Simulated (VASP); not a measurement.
# BeAu3 (P1) in VASP: a series of runs

Runs on BeAu3. Level: r2SCAN. Tasks: single point.

Program: VASP 6.6.1. These are calculated values, not measurements. Logs are shortened: lines on timing, memory, paths and dates and some standing lists are left out, and cuts for length are marked.

## 1. The cell of the first run

The typed cell holds 4 atoms: a = 4.005 Å, b = 4.005 Å, c = 4.005 Å, α = 90.00°, β = 90.00°, γ = 90.00°.

## 2. Single point, r2SCAN

POSCAR reads:

```
BeAu3
1.0
    4.0050126420      0.0000000000      0.0000000000
    0.0000000000      4.0050126420      0.0000000000
    0.0000000000      0.0000000000      4.0050126420
Be Au
1 3
Direct
    0.0082800000      0.0082200000      0.0159900000
    0.0107900000      0.4922200000      0.4986800000
    0.4864400000      0.0000200000      0.4732900000
    0.4817100000      0.4784800000      0.0190700000
```

INCAR.step1 reads:

```
ALGO = Normal
EDIFF = 1E-4
ENCUT = 520
GGA = PE
ISMEAR = 1
LASPH = T
LCHARG = F
LREAL = F
LWAVE = T
NBANDS = 26
NELM = 80
PREC = Accurate
SIGMA = 0.1
```

INCAR.step2 reads:

```
ALGO = Normal
EDIFF = 1E-6
ENCUT = 520
ISIF = 2
ISMEAR = 1
ISTART = 1
LASPH = T
LCHARG = F
LMIXTAU = T
LREAL = F
LWAVE = F
METAGGA = R2SCAN
NBANDS = 26
NELM = 80
PREC = Accurate
SIGMA = 0.1
```

KPOINTS reads:

```
k-points
0
Gamma
  4 4 4
```

Potentials or basis: VASP PAW PBE potentials, release 64 (Be, Au).

On the command line:

```bash
$ cat potpaw_PBE.64/Be/POTCAR potpaw_PBE.64/Au/POTCAR > POTCAR
$ cp INCAR.step1 INCAR
$ mpirun -np 1 vasp_std > vasp.out
$ cp INCAR.step2 INCAR
$ mpirun -np 1 vasp_std > vasp.out
```

OUTCAR:

```text
EDIFF = 1E-6
   ENCUT = 520
   ISIF = 2
   ISMEAR = 1
   ISTART = 1
   LASPH = T
   LREAL = F
   METAGGA = R2SCAN
   NELM = 80
   PREC = Accurate

 ion  position               nearest neighbor table
   1  0.008  0.008  0.016-   3 2.65   4 2.67   2 2.74   3 2.78   4 2.83   2 2.83   2 2.84   4 2.85
                             3 2.90   2 2.93   4 2.99
   2  0.011  0.492  0.499-   4 2.69   1 2.74   3 2.74   3 2.79   4 2.81   1 2.83   1 2.84   4 2.86
                             3 2.88   3 2.93   1 2.93   4 2.97
   3  0.486  0.000  0.473-   4 2.64   1 2.65   2 2.74   4 2.77   1 2.78   2 2.79   2 2.88   1 2.90
                             4 2.91   2 2.93   4 3.02
   4  0.482  0.478  0.019-   3 2.64   1 2.67   2 2.69   3 2.77   2 2.81   1 2.83   1 2.85   2 2.86
                             3 2.91   2 2.97   1 2.99   3 3.02

  LATTYP: Found a simple cubic cell.
 ALAT       =     4.0050126420

  Lattice vectors:

 A1 = (   4.0050126420,   0.0000000000,   0.0000000000)
 A2 = (   0.0000000000,   4.0050126420,   0.0000000000)
 A3 = (   0.0000000000,   0.0000000000,   4.0050126420)

Analysis of symmetry for initial positions (statically):
=====================================================================
 Subroutine PRICEL returns:
 Original cell was already a primitive cell.

 Routine SETGRP: Setting up the symmetry group for a
 simple cubic supercell.

 Subroutine GETGRP returns: Found  1 space group operations
 (whereof  1 operations were pure point group operations)
 out of a pool of 48 trial point group operations.

The static configuration has the point symmetry C_1 .

Analysis of symmetry for dynamics (positions and initial velocities):
=====================================================================
 Subroutine PRICEL returns:
 Original cell was already a primitive cell.

 Routine SETGRP: Setting up the symmetry group for a
 simple cubic supercell.

 Subroutine GETGRP returns: Found  1 space group operations
 (whereof  1 operations were pure point group operations)
 out of a pool of 48 trial point group operations.

The dynamic configuration has the point symmetry C_1 .

 Subroutine INISYM returns: Found  1 space group operations
 (whereof  1 operations are pure point group operations),
 and found     1 'primitive' translations

----------------------------------------------------------------------------------------

                                     Primitive cell

  volume of cell :      64.2409

  direct lattice vectors                    reciprocal lattice vectors
     4.005012642  0.000000000  0.000000000     0.249687102  0.000000000  0.000000000
     0.000000000  4.005012642  0.000000000     0.000000000  0.249687102  0.000000000
     0.000000000  0.000000000  4.005012642     0.000000000  0.000000000  0.249687102

  length of vectors
     4.005012642  4.005012642  4.005012642     0.249687102  0.249687102  0.249687102

  position of ions in fractional coordinates (direct lattice)
     0.008280000  0.008220000  0.015990000
     0.010790000  0.492220000  0.498680000
     0.486440000  0.000020000  0.473290000
     0.481710000  0.478480000  0.019070000

  ion indices of the primitive-cell ions
   primitive index   ion index
                 1           1
                 2           2
                 3           3
                 4           4

----------------------------------------------------------------------------------------

 KPOINTS: k-points

Automatic generation of k-mesh.
 Grid dimensions read from file:
 generate k-points for:    4    4    4

 Generating k-lattice:

  Cartesian coordinates                     Fractional coordinates (reciprocal lattice)
     0.062421775  0.000000000  0.000000000     0.250000000  0.000000000  0.000000000
     0.000000000  0.062421775  0.000000000     0.000000000  0.250000000  0.000000000
     0.000000000  0.000000000  0.062421775     0.000000000  0.000000000  0.250000000

  Length of vectors
     0.062421775  0.062421775  0.062421775

  Shift w.r.t. Gamma in fractional coordinates (k-lattice)
     0.000000000  0.000000000  0.000000000

 Subroutine IBZKPT returns following result:
 ===========================================

 Found     36 irreducible k-points:

 Following reciprocal coordinates:
            Coordinates               Weight
  0.000000  0.000000  0.000000      1.000000
  0.250000  0.000000  0.000000      2.000000
  0.000000  0.250000  0.000000      2.000000
  0.000000  0.000000  0.250000      2.000000
  0.500000  0.000000  0.000000      1.000000
  0.000000  0.500000  0.000000      1.000000
[... 16 lines left out ...]
  0.250000  0.250000  0.250000      2.000000
 -0.250000  0.250000  0.250000      2.000000
 [... further k-points ...]
   k-points           NKPTS =     36   k-points in BZ     NKDIM =     36   number of bands    NBANDS=     26
   number of dos      NEDOS =    301   number of ions     NIONS =      4
   total plane-waves  NPLWV =  27000
   dimension x,y,z NGX =    30 NGY =   30 NGZ =   30
   dimension x,y,z NGXF=    60 NGYF=   60 NGZF=   60
   ions per type =               1   3
   NGX,Y,Z   is equivalent  to a cutoff of  12.45, 12.45, 12.45 a.u.
   NGXF,Y,Z  is equivalent  to a cutoff of  24.91, 24.91, 24.91 a.u.
 SYSTEM =  unknown system
   PREC   = accura    normal or accurate (medium, high low for compatibility)
   ISTART =      1    job   : 0-new  1-cont  2-samecut
   ICHARG =      0    charge: 1-file 2-atom 10-const
   ISPIN  =      1    spin polarized calculation?
   LNONCOLLINEAR =      F non collinear calculations
   LSORBIT =      F    spin-orbit coupling
   LASPH  =      T    aspherical Exc in radial PAW
   ENCUT  =  520.0 eV  38.22 Ry    6.18 a.u.   7.45  7.45  7.45*2*pi/ulx,y,z
   NELM   =     80;   NELMIN=  2; NELMDL=  0     # of ELM steps
   EDIFF  = 0.1E-05   stopping-criterion for ELM
   LREAL  =      F    real-space projection
   EDIFFG = 0.1E-04   stopping-criterion for IOM
   NSW    =      0    number of steps for IOM
   IBRION =     -1    ionic relax: 0-MD 1-quasi-New 2-CG
   NFREE  =      0    steps in history (QN), initial steepest desc. (CG)
   ISIF   =      2    stress and relaxation
   ISYM   =      2    0-nonsym 1-usesym 2-fastsym
   POTIM  = 0.5000    time-step for ionic-motion
   TEBEG  =    0.0;   TEEND  =   0.0 temperature during run
   PSTRESS=    0.0 pullay stress
   NELECT =      35.0000    total number of electrons
   NUPDOWN=      -1.0000    fix difference up-down
   EMIN   =  10.00;   EMAX   =-10.00  energy-range for DOS
   EFERMI =   0.00;   METHOD = LEGACY
   ISMEAR =     1;   SIGMA  =   0.10  broadening in eV -4-tet -1-fermi 0-gaus
   EFERMI_NEDOS =   21; number of points for ismear=-14 and -15
   IALGO  =     38    algorithm
   IMIX   =      4    mixing-type and parameters
     AMIX     =   0.40;   BMIX     =  1.00
     AMIX_MAG =   1.60;   BMIX_MAG =  1.00
  volume/ion in A,a.u.               =      16.06       108.38
  Fermi-wavevector in a.u.,A,eV,Ry     =   1.337089  2.526732 24.324588  1.787807
  Thomas-Fermi vector in A             =   2.465665
   LORBIT       =      0    0 simple, 1 ext, 2 COOP (PROOUT), +10 PAW based schemes
   METAGGA = R2SCAN    functional components
   LHFCALC =     F    Hartree Fock is set to
   AEXX    =    0.0000 exact exchange contribution
   IVDW    =     0    specifies the selected vdW correction
   LEPSILON=     F    determine dielectric tensor
   LRPA    =     F    only Hartree local field effects (RPA)
 non-spin polarized calculation
 Methfessel and Paxton  Order N= 1 SIGMA  =   0.10
  energy-cutoff  :      520.00
  volume of cell :       64.24
 maximum number of plane-waves:      1750
 NGX is ok and might be reduce to    30
   NGX = 15   NGY = 15   NGZ = 15

 number of electron      35.0000003 magnetization

 Free energy of the ion-electron system (eV)
  ---------------------------------------------------
  ext. energy  EPLUGINS =         0.00000000
  ---------------------------------------------------
  free energy    TOTEN  =      -155.58512708 eV

  energy without entropy =     -155.58537188  energy(sigma->0) =     -155.58520868

 E-fermi :   8.3998     XC(G=0): -12.8922

 val. band max:        8.3778569415   @ k =   0.0000   0.0000   0.0000
 cond. band min:       8.4140568834   @ k =   0.0000   0.0000   0.0000
 fundamental gap:      0.0361999419
 Fermi energy:         8.3998467103

 k-point     1 :       0.0000    0.0000    0.0000
  band No.  band energies     occupation
      1      -1.9522      2.00000
      2       0.4977      2.00000
      3       1.3973      2.00000
      4       1.4517      2.00000
      5       1.5016      2.00000
      6       1.7343      2.00000
[... 18 lines left out ...]
     25      16.4031      0.00000
     26      20.0467      0.00000

 k-point     2 :       0.2500    0.0000    0.0000
  band No.  band energies     occupation
      1      -1.2502      2.00000
      2       0.8930      2.00000
      3       1.5546      2.00000
      4       1.6514      2.00000
      5       1.7602      2.00000
      6       1.8260      2.00000
[... 18 lines left out ...]
     25      17.6492      0.00000
     26      18.4906      0.00000

 k-point     3 :       0.0000    0.2500    0.0000
  band No.  band energies     occupation
      1      -1.2443      2.00000
      2       0.8977      2.00000
      3       1.5521      2.00000
      4       1.6769      2.00000
      5       1.7482      2.00000
      6       1.8264      2.00000
[... 18 lines left out ...]
     25      17.5991      0.00000
     26      18.5587      0.00000

 k-point     4 :       0.0000    0.0000    0.2500
  band No.  band energies     occupation
      1      -1.2521      2.00000
      2       0.8939      2.00000
      3       1.5583      2.00000
      4       1.6848      2.00000
      5       1.7605      2.00000
      6       1.8111      2.00000
[... 18 lines left out ...]
     25      17.6111      0.00000
     26      18.5301      0.00000
[... 496 lines left out ...]
      1       1.3119      2.00000
      2       1.5232      2.00000
      3       1.9190      2.00000
      4       2.2265      2.00000
      5       2.4234      2.00000
      6       2.6343      2.00000
[... 18 lines left out ...]
     25      17.1369      0.00000
     26      17.4207      0.00000

 k-point    23 :       0.2500    0.2500    0.2500
  band No.  band energies     occupation
      1      -0.1561      2.00000
      2       1.2822      2.00000
      3       1.8505      2.00000
      4       1.9579      2.00000
      5       1.9755      2.00000
      6       2.7054      2.00000
[... 18 lines left out ...]
     25      17.8040      0.00000
     26      19.3247      0.00000

 k-point    24 :      -0.2500    0.2500    0.2500
  band No.  band energies     occupation
      1      -0.1311      2.00000
      2       1.2952      2.00000
      3       1.8302      2.00000
      4       1.9315      2.00000
      5       2.0103      2.00000
      6       2.6279      2.00000
[... 18 lines left out ...]
     25      17.8509      0.00000
     26      19.3362      0.00000

 [... further k-points ...]

------------------------ aborting loop because EDIFF is reached ----------------------------------------

  FORCE on cell =-STRESS in cart. coord.  units (eV):
  Direction    XX          YY          ZZ          XY          YZ          ZX
  --------------------------------------------------------------------------------------
  -------------------------------------------------------------------------------------
  Total       -0.6472908      0.1482817     -0.1484352     -0.1389127     -0.5851285     -0.3963771
  in kB      -16.1435242      3.6981664     -3.7019956     -3.4645016    -14.5931871     -9.8857020
  external PRESSURE =      -5.3824512 kB  Pullay stress =       0.0000000 kB

 VOLUME and BASIS-vectors are now :
 -----------------------------------------------------------------------------
  energy-cutoff  :      520.00
  volume of cell :       64.24
      direct lattice vectors                 reciprocal lattice vectors
     4.005012642  0.000000000  0.000000000     0.249687102  0.000000000  0.000000000
     0.000000000  4.005012642  0.000000000     0.000000000  0.249687102  0.000000000
     0.000000000  0.000000000  4.005012642     0.000000000  0.000000000  0.249687102

 POSITION                                       TOTAL-FORCE (eV/Angst)
 -----------------------------------------------------------------------------------
      0.03316      0.03292      0.06404        -0.010980      0.012516      0.004503
      0.04321      1.97135      1.99722        -1.293980      0.324023      0.762492
      1.94820      0.00008      1.89553         0.627581     -0.839174      0.923249
      1.92925      1.91632      0.07638         0.677379      0.502635     -1.690244
 -----------------------------------------------------------------------------------
    total drift:                                0.000090      0.000051      0.000105

  FREE ENERGIE OF THE ION-ELECTRON SYSTEM (eV)
  ---------------------------------------------------
  free  energy   TOTEN  =      -155.5851270763 eV

  energy  without entropy=     -155.5853718754  energy(sigma->0) =     -155.58520868
```

It took 78 s on 1 thread of Intel Xeon 6975P-C (Granite Rapids), shared host; peak memory 0.19 GiB.

What came out:

| Property | Result |
| --- | --- |
| Free energy | -155.5851 eV |
| Pressure | -0.5 GPa |
| Largest force | 1.889 eV/Å |
| Band gap on the k mesh | zero (an odd number of electrons rules out a gap without spin polarisation) |

Forces on the atoms (eV/Å):
```
Be  -0.011  0.013  0.005
Au  -1.294  0.324  0.762
Au   0.628 -0.839  0.923
Au   0.677  0.503 -1.690
```

Caveat: the k points lie up to 0.39 Å⁻¹ apart, too coarse for converged energies and pressures of a metal; the PAW data sets were made with another functional, which shifts forces and pressure a little; spin-orbit coupling is left out, which moves the levels of the heavy elements.

(Continued in part 2 of 2.)

The gap in the log of VASP goes by the Fermi energy; the results here count the filled bands.